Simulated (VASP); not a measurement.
# SiO2 (Cc) in VASP: single point with PBE

Aim: the single point of SiO2 with PBE.

All numbers are computed with VASP 6.6.1; they aren't measurements. Logs are shortened: lines on timing, memory, paths and dates and some standing lists are left out, and cuts for length are marked.

### Step 1. The cell of the first run

It takes space group Cc (No. 9, monoclinic). The conventional cell has a = 8.741 Å, b = 5.149 Å, c = 8.838 Å, α = 90.00°, β = 108.96°, γ = 90.00°. Si (site symmetry 1) has 4 O at 1.62 to 1.63 Å within 2.2 Å. Si (site symmetry 1) has 4 O at 1.62 to 1.63 Å within 2.2 Å. O (site symmetry 1) has 2 Si at 1.62 Å within 2.2 Å. O (site symmetry 1) has 2 Si at 1.63 Å within 2.2 Å. O (site symmetry 1) has 2 Si at 1.62 Å within 2.2 Å. O (site symmetry 1) has 2 Si at 1.63 Å within 2.2 Å.

### Step 2. Single point, PBE

INCAR reads:

```
SYSTEM = SiO2
ALGO = Normal ; EDIFF = 1E-6
ENCUT = 600 ; GGA = PE
GGA_COMPAT = .FALSE. ; ISIF = 2
ISMEAR = 0 ; LASPH = .TRUE.
LCHARG = .FALSE. ; LREAL = .FALSE.
LWAVE = .FALSE. ; NBANDS = 44
NELM = 120 ; PREC = Accurate
SIGMA = 0.02
```

KPOINTS reads:

```
k-points
0
G
  6 6 4
  0 0 0
```

POSCAR reads:

```
SiO2
1.0
    4.3706160764     -2.5744708206      0.0011213896
    4.3706160764      2.5744708206      0.0011213896
   -2.8731623045      0.0000000000      8.3578725835
Si O
4 8
Direct
    0.6488016221      0.1012118099      0.3758860175
    0.1012118099      0.6488016221      0.8758860175
    0.2684929005      0.7307126962      0.2506874962
    0.7307126962      0.2684929005      0.7506874962
    0.5018966535      0.3818233084      0.2775600474
    0.8264547100      0.9459810422      0.8021622796
    0.2202788335      0.7482812084      0.0635608662
    0.7482812084      0.2202788335      0.5635608662
    0.4057092868      0.9682465798      0.3593427461
    0.9682465798      0.4057092868      0.8593427461
    0.9459810422      0.8264547100      0.3021622796
    0.3818233084      0.5018966535      0.7775600474
```

Potentials or basis: VASP PAW PBE potentials, release 64 (Si, O).

Launch:

```sh
$ cat potpaw_PBE.64/Si/POTCAR potpaw_PBE.64/O/POTCAR > POTCAR
$ mpirun -np 1 vasp_std > vasp.out
```

OUTCAR:

```text
SYSTEM = SiO2
   EDIFF = 1E-6
   ENCUT = 600
   GGA = PE
   ISIF = 2
   ISMEAR = 0
   LASPH = .TRUE.
   LREAL = .FALSE.
   NELM = 120
   PREC = Accurate

 ion  position               nearest neighbor table
   1  0.649  0.101  0.376-   8 1.62   5 1.62  11 1.63   9 1.63   3 3.10   3 3.11   4 3.14
   2  0.101  0.649  0.876-   7 1.62  12 1.62   6 1.63  10 1.63   4 3.10   4 3.11   3 3.14
   3  0.268  0.731  0.251-   5 1.62   7 1.62  11 1.63   9 1.63   1 3.10   1 3.11   2 3.14
   4  0.731  0.268  0.751-  12 1.62   8 1.62   6 1.63  10 1.63   2 3.10   2 3.11   1 3.14
   5  0.502  0.382  0.278-   3 1.62   1 1.62
   6  0.826  0.946  0.802-   4 1.63   2 1.63
   7  0.220  0.748  0.064-   2 1.62   3 1.62
   8  0.748  0.220  0.564-   1 1.62   4 1.62
   9  0.406  0.968  0.359-   1 1.63   3 1.63
  10  0.968  0.406  0.859-   2 1.63   4 1.63
  11  0.946  0.826  0.302-   3 1.63   1 1.63
  12  0.382  0.502  0.778-   4 1.62   2 1.62

  LATTYP: Found a base centered monoclinic cell.
 ALAT       =     8.7412324405
 B/A-ratio  =     0.5890406961
 C/A-ratio  =     1.0110628105
 COS(beta)  =    -0.3248516513

  Lattice vectors:

 A1 = (   4.3706160764,  -2.5744708206,   0.0011213896)
 A2 = (   4.3706160764,   2.5744708206,   0.0011213896)
 A3 = (  -2.8731623045,   0.0000000000,   8.3578725835)

Analysis of symmetry for initial positions (statically):
=====================================================================
 Subroutine PRICEL returns:
 Original cell was already a primitive cell.

 Routine SETGRP: Setting up the symmetry group for a
 base centered monoclinic supercell.

 Subroutine GETGRP returns: Found  2 space group operations
 (whereof  1 operations were pure point group operations)
 out of a pool of  4 trial point group operations.

The static configuration has the point symmetry C_1 .
 The point group associated with its full space group is C_1h.

Analysis of symmetry for dynamics (positions and initial velocities):
=====================================================================
 Subroutine PRICEL returns:
 Original cell was already a primitive cell.

 Routine SETGRP: Setting up the symmetry group for a
 base centered monoclinic supercell.

 Subroutine GETGRP returns: Found  2 space group operations
 (whereof  1 operations were pure point group operations)
 out of a pool of  4 trial point group operations.

[... 131 lines left out ...]
   PSTRESS=    0.0 pullay stress
   NELECT =      64.0000    total number of electrons
   NUPDOWN=      -1.0000    fix difference up-down
   EMIN   =  10.00;   EMAX   =-10.00  energy-range for DOS
   EFERMI =   0.00;   METHOD = LEGACY
   ISMEAR =     0;   SIGMA  =   0.02  broadening in eV -4-tet -1-fermi 0-gaus
   EFERMI_NEDOS =   21; number of points for ismear=-14 and -15
   IALGO  =     38    algorithm
   IMIX   =      4    mixing-type and parameters
     AMIX     =   0.40;   BMIX     =  1.00
     AMIX_MAG =   1.60;   BMIX_MAG =  1.00
  volume/ion in A,a.u.               =      15.68       105.78
  Fermi-wavevector in a.u.,A,eV,Ry     =   1.142887  2.159743 17.771801  1.306191
  Thomas-Fermi vector in A             =   2.279584
   LORBIT       =      0    0 simple, 1 ext, 2 COOP (PROOUT), +10 PAW based schemes
   GGA     = PE    functional components
   LHFCALC =     F    Hartree Fock is set to
   AEXX    =    0.0000 exact exchange contribution
   IVDW    =     0    specifies the selected vdW correction
   LEPSILON=     F    determine dielectric tensor
   LRPA    =     F    only Hartree local field effects (RPA)
 non-spin polarized calculation
 Gauss-broadening in eV      SIGMA  =   0.02
  energy-cutoff  :      600.00
  volume of cell :      188.10
 maximum number of plane-waves:      6302
 NGX is ok and might be reduce to    42
   NGX = 21   NGY = 21   NGZ = 35

 number of electron      64.0000005 magnetization

 Free energy of the ion-electron system (eV)
  ---------------------------------------------------
  ext. energy  EPLUGINS =         0.00000000
  ---------------------------------------------------
  free energy    TOTEN  =       -95.00356894 eV

  energy without entropy =      -95.00356894  energy(sigma->0) =      -95.00356894

 E-fermi :  -0.4273     XC(G=0):  -7.9544

 val. band max:       -0.5231305106   @ k =   0.5000   0.5000  -0.0000
 cond. band min:       5.0316975402   @ k =   0.0000   0.0000   0.0000
 fundamental gap:      5.5548280508
 Fermi energy:        -0.4272963203

 k-point     1 :       0.0000    0.0000    0.0000
  band No.  band energies     occupation
      1     -19.7924      2.00000
      2     -19.3758      2.00000
      3     -18.4192      2.00000
      4     -17.8127      2.00000
      5     -17.8064      2.00000
      6     -17.7964      2.00000
[... 1117 lines left out ...]
     43      10.5525      0.00000
     44      10.7695      0.00000

 [... further k-points ...]

------------------------ aborting loop because EDIFF is reached ----------------------------------------

  FORCE on cell =-STRESS in cart. coord.  units (eV):
  Direction    XX          YY          ZZ          XY          YZ          ZX
  --------------------------------------------------------------------------------------
  -------------------------------------------------------------------------------------
  Total       -0.1794588     -0.1795995     -0.1861920      0.0000000      0.0000000      0.0104468
  in kB       -1.5285531     -1.5297519     -1.5859040      0.0000000      0.0000000      0.0889815
  external PRESSURE =      -1.5480697 kB  Pullay stress =       0.0000000 kB

 VOLUME and BASIS-vectors are now :
 -----------------------------------------------------------------------------
  energy-cutoff  :      600.00
  volume of cell :      188.10
      direct lattice vectors                 reciprocal lattice vectors
     4.370616076 -2.574470821  0.001121390     0.114390259 -0.194214670  0.039323617
     4.370616076  2.574470821  0.001121390     0.114390259  0.194214670  0.039323617
    -2.873162305  0.000000000  8.357872584    -0.000030696  0.000000000  0.119637120

 POSITION                                       TOTAL-FORCE (eV/Angst)
 -----------------------------------------------------------------------------------
      2.19804     -1.40975      3.14245         0.006711     -0.000081      0.001060
      0.76146      1.40975      7.32138         0.006711      0.000081      0.001060
      3.64688      1.18997      2.09633        -0.002046     -0.004931     -0.003807
      2.21030     -1.18997      6.27527        -0.002046      0.004931     -0.003807
      3.06493     -0.30913      2.32080        -0.002637      0.003355      0.002359
      5.44189      0.30772      6.70636         0.004349     -0.001345      0.005190
      4.05058      1.35933      0.53232        -0.007568     -0.000838     -0.000408
      2.61400     -1.35933      4.71126        -0.007568      0.000838     -0.000408
      4.97258      1.44824      3.00488         0.001191     -0.004365     -0.004394
      3.53600     -1.44824      7.18382         0.001191      0.004365     -0.004394
      6.87847     -0.30772      2.52742         0.004349      0.001345      0.005190
      1.62834      0.30913      6.49974        -0.002637     -0.003355      0.002359
 -----------------------------------------------------------------------------------
    total drift:                                0.001488      0.000000      0.000347

  FREE ENERGIE OF THE ION-ELECTRON SYSTEM (eV)
  ---------------------------------------------------
  free  energy   TOTEN  =       -95.0035689443 eV

  energy  without entropy=      -95.0035689443  energy(sigma->0) =      -95.00356894
```

Wall time 6 min (1 thread of AMD EPYC 7R13 (Zen 3), shared host); peak memory 0.52 GiB.

What came out:

| Quantity | Value |
| --- | --- |
| Free energy | -95.0036 eV |
| Pressure | -0.2 GPa |
| Largest force | 0.008 eV/Å |
| Band gap on the k mesh | 5.55 eV (least direct gap 5.60 eV) |

Forces on the atoms (eV/Å):
```
Si   0.007  0.000  0.001
Si   0.007  0.000  0.001
Si  -0.002 -0.005 -0.004
Si  -0.002  0.005 -0.004
O   -0.003  0.003  0.002
O    0.004 -0.001  0.005
O   -0.008 -0.001  0.000
O   -0.008  0.001  0.000
O    0.001 -0.004 -0.004
O    0.001  0.004 -0.004
O    0.004  0.001  0.005
O   -0.003 -0.003  0.002
```

A k mesh can miss the band edges.
